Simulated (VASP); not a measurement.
# ErO9N3 in VASP: single point with PBE

Aim: the single point of ErO9N3 with PBE.

All numbers are computed with VASP 6.6.1; they aren't measurements. Logs are shortened: lines on timing, memory, paths and dates and some standing lists are left out, and cuts for length are marked.

### Step 1. The cell of the first run

The cell holds a molecule in a box, 13 atoms: a = 14.870 Å, b = 15.780 Å, c = 11.090 Å, α = 90.00°, β = 90.00°, γ = 90.00°.

### Step 2. Single point, PBE, collinear spin, ferromagnetic start

Input file INCAR:

```
  PREC = Accurate
  ENCUT = 520
  EDIFF = 1E-6
  ISMEAR = 0
  SIGMA = 0.01
  LREAL = F
  LASPH = T
  NELM = 150
  ALGO = Normal
  ISIF = 2
  LWAVE = F
  LCHARG = T
  ISPIN = 2
  MAGMOM = 3 0 0 0 0 0 0 0 0 0 0 0 0
  LORBIT = 11
  LMAXMIX = 6
  GGA = PE
  LELF = T
  LVHAR = T
  NBANDS = 62
```

Input file KPOINTS:

```
regular mesh
0
Gamma
  1 1 1
```

Input file POSCAR:

```
ErN3O9
1.0
   14.8700000000      0.0000000000      0.0000000000
    0.0000000000     15.7800000000      0.0000000000
    0.0000000000      0.0000000000     11.0900000000
Er O N
1 9 3
Direct
    0.4342474800      0.5000031700      0.4997817900
    0.5708453300      0.4847103900      0.5937926100
    0.5708453300      0.5152953100      0.4057709600
    0.6974949600      0.5000025300      0.4997817900
    0.3800026900      0.6191248400      0.5937926100
    0.3518944200      0.6038327000      0.4057709600
    0.3026240800      0.7148358700      0.4997817900
    0.3518937500      0.3961742700      0.5937926100
    0.3800020200      0.3808815000      0.4057709600
    0.3026227300      0.2851711000      0.4997817900
    0.6181809000      0.5000025300      0.4997817900
    0.3422811000      0.6501083700      0.4997817900
    0.3422804300      0.3498979700      0.4997817900
```

Potentials or basis: VASP PAW PBE potentials, release 64 (Er, O, N).

Run with:

```
$ cat potpaw_PBE.64/Er/POTCAR potpaw_PBE.64/O/POTCAR potpaw_PBE.64/N/POTCAR > POTCAR
$ mpirun -np 1 vasp_gam > vasp.out
```

OUTCAR:

```text
PREC = Accurate
   ENCUT = 520
   EDIFF = 1E-6
   ISMEAR = 0
   LREAL = F
   LASPH = T
   NELM = 150
   ISIF = 2
   ISPIN = 2
   LORBIT = 11
   GGA = PE

 ion  position               nearest neighbor table
   1  0.434  0.500  0.500-   3 2.30   2 2.30   5 2.30   8 2.30   6 2.30   9 2.30  12 2.74  11 2.74
                            13 2.74
   2  0.571  0.485  0.594-  11 1.28   1 2.30
   3  0.571  0.515  0.406-  11 1.28   1 2.30
   4  0.697  0.500  0.500-  11 1.18
   5  0.380  0.619  0.594-  12 1.28   1 2.30
   6  0.352  0.604  0.406-  12 1.28   1 2.30
   7  0.303  0.715  0.500-  12 1.18
   8  0.352  0.396  0.594-  13 1.28   1 2.30
   9  0.380  0.381  0.406-  13 1.28   1 2.30
  10  0.303  0.285  0.500-  13 1.18
  11  0.618  0.500  0.500-   4 1.18   2 1.28   3 1.28   1 2.74
  12  0.342  0.650  0.500-   7 1.18   6 1.28   5 1.28   1 2.74
  13  0.342  0.350  0.500-  10 1.18   9 1.28   8 1.28   1 2.74

  LATTYP: Found a simple orthorhombic cell.
 ALAT       =    11.0900000000
 B/A-ratio  =     1.3408476105
 C/A-ratio  =     1.4229035167

  Lattice vectors:

 A1 = (   0.0000000000,   0.0000000000,  11.0900000000)
 A2 = (  14.8700000000,   0.0000000000,   0.0000000000)
 A3 = (   0.0000000000,  15.7800000000,   0.0000000000)

Analysis of symmetry for initial positions (statically):
=====================================================================
 Subroutine PRICEL returns:
 Original cell was already a primitive cell.

 Routine SETGRP: Setting up the symmetry group for a
 simple orthorhombic supercell.

 Subroutine GETGRP returns: Found  2 space group operations
 (whereof  1 operations were pure point group operations)
 out of a pool of  8 trial point group operations.

The static configuration has the point symmetry C_1 .
 The point group associated with its full space group is C_2 .

Analysis of symmetry for dynamics (positions and initial velocities):
=====================================================================
 Subroutine PRICEL returns:
 Original cell was already a primitive cell.

 Routine SETGRP: Setting up the symmetry group for a
 simple orthorhombic supercell.

 Subroutine GETGRP returns: Found  2 space group operations
 (whereof  1 operations were pure point group operations)
 out of a pool of  8 trial point group operations.

The dynamic configuration has the point symmetry C_1 .
 The point group associated with its full space group is C_2 .

Analysis of structural, dynamic, and magnetic symmetry:
=====================================================================
 Subroutine PRICEL returns:
 Original cell was already a primitive cell.

 Routine SETGRP: Setting up the symmetry group for a
 simple orthorhombic supercell.

 Subroutine GETGRP returns: Found  2 space group operations
 (whereof  1 operations were pure point group operations)
 out of a pool of  8 trial point group operations.

The overall configuration has the point symmetry C_1 .
 The point group associated with its full space group is C_2 .

 Subroutine INISYM returns: Found  2 space group operations
 (whereof  1 operations are pure point group operations),
 and found     1 'primitive' translations

----------------------------------------------------------------------------------------

                                     Primitive cell

  volume of cell :    2602.2530

  direct lattice vectors                    reciprocal lattice vectors
    14.870000000  0.000000000  0.000000000     0.067249496  0.000000000  0.000000000
     0.000000000 15.780000000  0.000000000     0.000000000  0.063371356  0.000000000
     0.000000000  0.000000000 11.090000000     0.000000000  0.000000000  0.090171326

  length of vectors
    14.870000000 15.780000000 11.090000000     0.067249496  0.063371356  0.090171326

  position of ions in fractional coordinates (direct lattice)
     0.434247480  0.500003170  0.499781790
     0.570845330  0.484710390  0.593792610
     0.570845330  0.515295310  0.405770960
     0.697494960  0.500002530  0.499781790
     0.380002690  0.619124840  0.593792610
     0.351894420  0.603832700  0.405770960
     0.302624080  0.714835870  0.499781790
     0.351893750  0.396174270  0.593792610
     0.380002020  0.380881500  0.405770960
     0.302622730  0.285171100  0.499781790
     0.618180900  0.500002530  0.499781790
     0.342281100  0.650108370  0.499781790
     0.342280430  0.349897970  0.499781790

  ion indices of the primitive-cell ions
   primitive index   ion index
                 1           1
                 2           2
                 3           3
                 4           4
                 5           5
                 6           6
                 7           7
                 8           8
                 9           9
                10          10
                11          11
                12          12
                13          13

----------------------------------------------------------------------------------------

 KPOINTS: regular mesh

Automatic generation of k-mesh.
 Grid dimensions read from file:
 generate k-points for:    1    1    1

 Generating k-lattice:

  Cartesian coordinates                     Fractional coordinates (reciprocal lattice)
     0.067249496  0.000000000  0.000000000     1.000000000  0.000000000  0.000000000
     0.000000000  0.063371356  0.000000000     0.000000000  1.000000000  0.000000000
     0.000000000  0.000000000  0.090171326     0.000000000  0.000000000  1.000000000

  Length of vectors
     0.067249496  0.063371356  0.090171326

  Shift w.r.t. Gamma in fractional coordinates (k-lattice)
     0.000000000  0.000000000  0.000000000

 Subroutine IBZKPT returns following result:
 ===========================================

 Found      1 irreducible k-points:

 Following reciprocal coordinates:
            Coordinates               Weight
  0.000000  0.000000  0.000000      1.000000
   k-points           NKPTS =      1   k-points in BZ     NKDIM =      1   number of bands    NBANDS=     62
   number of dos      NEDOS =    301   number of ions     NIONS =     13
   total plane-waves  NPLWV = ******
   dimension x,y,z NGX =   112 NGY =  120 NGZ =   84
   dimension x,y,z NGXF=   224 NGYF=  240 NGZF=  168
   ions per type =               1   9   3
   NGX,Y,Z   is equivalent  to a cutoff of  12.52, 12.64, 12.59 a.u.
   NGXF,Y,Z  is equivalent  to a cutoff of  25.04, 25.28, 25.18 a.u.
 SYSTEM =  unknown system
   PREC   = accura    normal or accurate (medium, high low for compatibility)
   ISTART =      0    job   : 0-new  1-cont  2-samecut
   ICHARG =      2    charge: 1-file 2-atom 10-const
   ISPIN  =      2    spin polarized calculation?
   LNONCOLLINEAR =      F non collinear calculations
   LSORBIT =      F    spin-orbit coupling
   LASPH  =      T    aspherical Exc in radial PAW
   ENCUT  =  520.0 eV  38.22 Ry    6.18 a.u.  27.65 29.34 20.62*2*pi/ulx,y,z
   NELM   =    150;   NELMIN=  2; NELMDL= -5     # of ELM steps
   EDIFF  = 0.1E-05   stopping-criterion for ELM
   LREAL  =      F    real-space projection
   EDIFFG = 0.1E-04   stopping-criterion for IOM
   NSW    =      0    number of steps for IOM
   IBRION =     -1    ionic relax: 0-MD 1-quasi-New 2-CG
   NFREE  =      0    steps in history (QN), initial steepest desc. (CG)
   ISIF   =      2    stress and relaxation
   ISYM   =      2    0-nonsym 1-usesym 2-fastsym
   POTIM  = 0.5000    time-step for ionic-motion
   TEBEG  =    0.0;   TEEND  =   0.0 temperature during run
   PSTRESS=    0.0 pullay stress
   NELECT =      91.0000    total number of electrons
   NUPDOWN=      -1.0000    fix difference up-down
   EMIN   =  10.00;   EMAX   =-10.00  energy-range for DOS
   EFERMI =   0.00;   METHOD = LEGACY
   ISMEAR =     0;   SIGMA  =   0.01  broadening in eV -4-tet -1-fermi 0-gaus
   EFERMI_NEDOS =   21; number of points for ismear=-14 and -15
   IALGO  =     38    algorithm
   IMIX   =      4    mixing-type and parameters
     AMIX     =   0.40;   BMIX     =  1.00
     AMIX_MAG =   1.60;   BMIX_MAG =  1.00
  volume/ion in A,a.u.               =     200.17      1350.84
  Fermi-wavevector in a.u.,A,eV,Ry     =   0.535351  1.011667  3.899442  0.286601
  Thomas-Fermi vector in A             =   1.560175
   LORBIT       =     11    0 simple, 1 ext, 2 COOP (PROOUT), +10 PAW based schemes
   GGA     = PE    functional components
   LHFCALC =     F    Hartree Fock is set to
   AEXX    =    0.0000 exact exchange contribution
   IVDW    =     0    specifies the selected vdW correction
   LEPSILON=     F    determine dielectric tensor
   LRPA    =     F    only Hartree local field effects (RPA)
 spin polarized calculation
 Gauss-broadening in eV      SIGMA  =   0.01
  energy-cutoff  :      520.00
  volume of cell :     2602.25
 maximum number of plane-waves:     35061
 NGX is ok and might be reduce to   112
   NGX = 55   NGY = 59   NGZ = 41

 number of electron      90.9999988 magnetization       3.0000009

 Free energy of the ion-electron system (eV)
  ---------------------------------------------------
  ext. energy  EPLUGINS =         0.00000000
  ---------------------------------------------------
  free energy    TOTEN  =       -85.35950052 eV

  energy without entropy =      -85.35950052  energy(sigma->0) =      -85.35950052

 E-fermi :  -7.0950     XC(G=0):  -0.9868

 val. band max:       -7.1710605065   @ k =   0.0000   0.0000   0.0000
 cond. band min:      -6.0713680934   @ k =   0.0000   0.0000   0.0000
 fundamental gap:      1.0996924131
 Fermi energy:        -7.0949829924

 spin component 1

 k-point     1 :       0.0000    0.0000    0.0000
  band No.  band energies     occupation
      1     -55.6786      1.00000
      2     -33.2886      1.00000
      3     -33.2873      1.00000
      4     -33.2025      1.00000
      5     -29.8920      1.00000
      6     -29.8686      1.00000
[... 49 lines left out ...]
     56       0.2397      0.00000
     57       0.4779      0.00000
 Fermi energy:        -7.0949829924

 spin component 2

 k-point     1 :       0.0000    0.0000    0.0000
  band No.  band energies     occupation
      1     -54.4208      1.00000
      2     -33.2620      1.00000
      3     -33.2610      1.00000
      4     -33.1901      1.00000
      5     -29.2701      1.00000
      6     -29.2547      1.00000
[... 49 lines left out ...]
     56       0.3255      0.00000
     57       0.4974      0.00000
 [bands above 57 left out]

------------------------ aborting loop because EDIFF is reached ----------------------------------------

  FORCE on cell =-STRESS in cart. coord.  units (eV):
  Direction    XX          YY          ZZ          XY          YZ          ZX
  --------------------------------------------------------------------------------------
  -------------------------------------------------------------------------------------
  Total        6.9698649      7.0394238      8.8188148      0.0000000      0.1106191      0.0000000
  in kB        4.2912659      4.3340925      5.4296432      0.0000000      0.0681069      0.0000000
  external PRESSURE =       4.6850006 kB  Pullay stress =       0.0000000 kB

 VOLUME and BASIS-vectors are now :
 -----------------------------------------------------------------------------
  energy-cutoff  :      520.00
  volume of cell :     2602.25
      direct lattice vectors                 reciprocal lattice vectors
    14.870000000  0.000000000  0.000000000     0.067249496  0.000000000  0.000000000
     0.000000000 15.780000000  0.000000000     0.000000000  0.063371356  0.000000000
     0.000000000  0.000000000 11.090000000     0.000000000  0.000000000  0.090171326

 POSITION                                       TOTAL-FORCE (eV/Angst)
 -----------------------------------------------------------------------------------
      6.45726      7.89005      5.54258        -0.126224      0.000000     -0.000000
      8.48847      7.64873      6.58516        -0.796472     -0.293966      1.486312
      8.48847      8.13136      4.50000        -0.796472      0.293966     -1.486312
     10.37175      7.89004      5.54258         2.839121      0.000000     -0.000000
      5.65064      9.76979      6.58516         0.722003     -0.523086      1.479224
      5.23267      9.52848      4.50000         0.146516     -0.870540     -1.427060
      4.50002     11.28011      5.54258        -1.417745      2.441921     -0.001709
      5.23266      6.25163      6.58516         0.146516      0.870540      1.427060
      5.65063      6.01031      4.50000         0.722003      0.523086     -1.479224
      4.50000      4.50000      5.54258        -1.417745     -2.441921      0.001709
      9.19235      7.89004      5.54258        -1.117328      0.000000     -0.000000
      5.08972     10.25871      5.54258         0.547912     -0.944842     -0.009696
      5.08971      5.52139      5.54258         0.547912      0.944842      0.009696
 -----------------------------------------------------------------------------------
    total drift:                               -0.002880      0.008541      0.008099

  FREE ENERGIE OF THE ION-ELECTRON SYSTEM (eV)
  ---------------------------------------------------
  free  energy   TOTEN  =       -85.3595005151 eV

  energy  without entropy=      -85.3595005151  energy(sigma->0) =      -85.35950052

 total charge

# of ion       s       p       d       f       tot
--------------------------------------------------
    1        2.067   5.818   0.459  11.159  19.503
    2        1.589   3.499   0.000   0.000   5.088
    3        1.589   3.499   0.000   0.000   5.088
    4        1.607   3.526   0.000   0.000   5.133
    5        1.589   3.498   0.000   0.000   5.087
    6        1.589   3.498   0.000   0.000   5.087
    7        1.608   3.525   0.000   0.000   5.133
    8        1.589   3.498   0.000   0.000   5.087
    9        1.589   3.498   0.000   0.000   5.087
   10        1.608   3.525   0.000   0.000   5.133
   11        1.228   2.657   0.000   0.000   3.885
   12        1.228   2.657   0.000   0.000   3.885
   13        1.228   2.657   0.000   0.000   3.885
--------------------------------------------------
tot         20.110  45.353   0.459  11.159  77.080

 magnetization (x)

# of ion       s       p       d       f       tot
--------------------------------------------------
    1        0.000  -0.021   0.023   2.777   2.779
    2        0.000   0.022   0.000   0.000   0.022
    3        0.000   0.022   0.000   0.000   0.022
    4        0.000   0.007   0.000   0.000   0.007
    5        0.000   0.024   0.000   0.000   0.024
    6        0.000   0.025   0.000   0.000   0.025
    7        0.000   0.007   0.000   0.000   0.007
    8        0.000   0.025   0.000   0.000   0.025
    9        0.000   0.024   0.000   0.000   0.024
   10        0.000   0.007   0.000   0.000   0.007
   11       -0.000  -0.001   0.000   0.000  -0.001
   12       -0.000  -0.001   0.000   0.000  -0.002
   13       -0.000  -0.001   0.000   0.000  -0.002
--------------------------------------------------
tot          0.001   0.138   0.023   2.777   2.939
```

Run time: 23 min. Hardware: 1 thread of Intel Xeon Platinum 8488C (Sapphire Rapids), shared host; peak memory 2.7 GiB.

What came out:

```
Free energy                                           : -85.3595 eV
Largest force                                         : 2.839 eV/Å
Gap between the frontier levels                       : 1.10 eV
Net moment                                            : 3.00 μB per cell
Site moments                                          : Er +2.78; O +0.02, +0.01, +0.03 (each value once); N -0.00 μB
Valence electrons inside the program's atomic spheres : Er 19.50; O 5.09, 5.13 (each value once); N 3.88
```

Forces in eV/Å, atoms in the order of the input:
```
Er  -0.126  0.000  0.000
O   -0.796 -0.294  1.486
O   -0.796  0.294 -1.486
O    2.839  0.000  0.000
O    0.722 -0.523  1.479
O    0.147 -0.871 -1.427
O   -1.418  2.442 -0.002
O    0.147  0.871  1.427
O    0.722  0.523 -1.479
O   -1.418 -2.442  0.002
N   -1.117  0.000  0.000
N    0.548 -0.945 -0.010
N    0.548  0.945  0.010
```

Caveat: the magnetic or orbital state may not be the lowest; the standard files for N, O and F lose accuracy on very short bonds; spin-orbit coupling is left out, which moves the levels of the heavy elements; semilocal functionals describe open f shells poorly, which spoils levels, moments and volumes.
